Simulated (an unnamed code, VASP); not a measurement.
# O in VASP and in the unnamed code

Contents of INCAR:

```
PREC = Accurate ; ENCUT = 600
EDIFF = 1E-6 ; ISMEAR = 0
SIGMA = 0.15 ; LREAL = F
LASPH = T ; NELM = 120
ALGO = Normal ; ISIF = 2
LWAVE = F ; LCHARG = F
GGA = PS ; NBANDS = 13
GGA_COMPAT = F
```

File KPOINTS:

```
Automatic mesh
0
Gamma
  22 22 22
```

POSCAR

```
O
1.0
    0.0000000000      1.6416732935      4.1692376822
    1.6473017622      0.0000000000      4.1692376822
    1.6473017622      1.6416732935      0.0000000000
O
2
Direct
    0.0675080576      0.0675080576      0.9324919424
    0.9324919424      0.9324919424      0.0675080576
```

Input for the unnamed code:

```yaml
crystal:
  lattice:
    - [0.0, 1.6416732935, 4.1692376822]
    - [1.6473017622, 0.0, 4.1692376822]
    - [1.6473017622, 1.6416732935, 0.0]
  atoms:
    - { symbol: O, position: [0.0675080576, 0.0675080576, 0.9324919424] }
    - { symbol: O, position: [0.9324919424, 0.9324919424, 0.0675080576] }
basis:
  ecutwfc: 520.0
kpoints:
  mp_grid: { grid: [22, 22, 22] }
hamiltonian:
  xc: pbesol
scf:
  occupations: { method: gaussian, width: 0.15 }
output:
  forces: true
  stress: true
  eigenvalues: true
```

Change from the starting cell: volume 11.275 Å^3 an atom, stretch along c over the lengths across it, relative to the relaxed cell 0.9415.

Alike in both runs: task single point; functional PBEsol; k mesh 22 × 22 × 22; occupations gaussian, width 0.15 eV; no spin polarisation.

|  | VASP | unnamed code |
| --- | --- | --- |
| version | VASP 6.6.1 | unnamed code |
| potentials or method | VASP PAW PBE potentials, release 64 (O) | scalar-relativistic, plane waves, PAW |
| plane-wave cutoff (eV) | 600 | 520 |
| valence electrons in the cell | 12 | 12 |

|  | VASP | unnamed code | unnamed code less VASP |
| --- | --- | --- | --- |
| gap on the k mesh at the Fermi level (eV) | none | none | - |
| rms of the force components (eV/Å) | 6.173 | 4.444 | -1.7291 |

VASP's potentials were made for PBE, not for PBEsol. Atom by atom the forces differ by 1.729 eV/Å (rms over components). A gap of «none» marks a metal or a gap that the smearing closes.

Noted on VASP's run: the standard files for N, O and F lose accuracy on very short bonds; spin is off for a triplet molecule.

Cost of the runs:

- unnamed code: 21 s of wall time on 1 thread of an Arm Neoverse V2, started by `dft run input.yaml --threads 1 --pin off --max-ram 2048MiB --backend cpu --events-out ev --progress --plain --runs-dir out`.

Each run was timed once on a shared host, so it is rough. A time includes anything else that the run computed. The unnamed code was a development build. These times show the scale of the cost.
